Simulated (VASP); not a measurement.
Runs of VASP 6.6.1 on FeO. The structure is that of space group Fm-3m (No. 225), or close to it. The cells are those of the table. 

| level | potentials or basis | U | fixed moment (μB) | cell | k mesh | cutoff (eV) | k mesh for the DOS | occupations for the DOS | pressure (GPa) | moment (μB) |
| --- | --- | --- | --- | --- | --- | --- | --- | --- | --- | --- |
| PBE | VASP PAW PBE potentials, release 64 (Fe_sv, O) | - | 6.0 | a = 3.066 Å, angles 59.3°, 2 atoms | 9 × 9 × 9 | 700 | - | - | 53.6 | 6.00 |
| LDA+U | VASP PAW LDA potentials, release 64 (Fe_sv, O) | Fe d U = 6.0 eV | - | a = 3.066 Å, angles 59.3°, 2 atoms | 11 × 11 × 11 | 520 | 17 × 17 × 17 | tetrahedron | - | 4.02 |
| PBE | VASP PAW PBE potentials, release 64 (Fe_sv, O) | - | - | a = 3.106 Å, angles 59.3°, 2 atoms | 11 × 11 × 11 | 700 | - | - | -8.3 | 4.00 |
| LDA+U | VASP PAW LDA potentials, release 64 (Fe_sv, O) | Fe d U = 4.0 eV | - | a = 3.066 Å, angles 59.3°, 2 atoms | 11 × 11 × 11 | 520 | 17 × 17 × 17 | tetrahedron | - | 4.00 |
| PBE | VASP PAW PBE potentials, release 64 (Fe_sv, O) | - | 4.5 | a = 3.066 Å, angles 59.3°, 2 atoms | 9 × 9 × 9 | 700 | - | - | (a) | 4.50 |

Alike in all rows: task single point; spin collinear, ferromagnetic start; smearing fermi-dirac 0.05 eV.

**Question.** Fill in the values left out.

**Answer.** (a) 9.7.

Caveats: a cell with one magnetic atom can't hold antiferromagnetic order, which such compounds often take; the cell stands under pressure (at least some runs); the total moment is fixed, so each spin has its own Fermi level and the state may be an excited one (at least some runs); the cell stands under tension (at least some runs).

Run times: 5 timed runs behind this (inputs of 2 atoms) took 2.5 to 9.7 min of wall time each (median 3.9 min), on one MPI rank of various Intel Xeon processors. Launch command: `mpirun -np 1 vasp_std > vasp.out`. The hosts were shared with other jobs, which can slow a run.
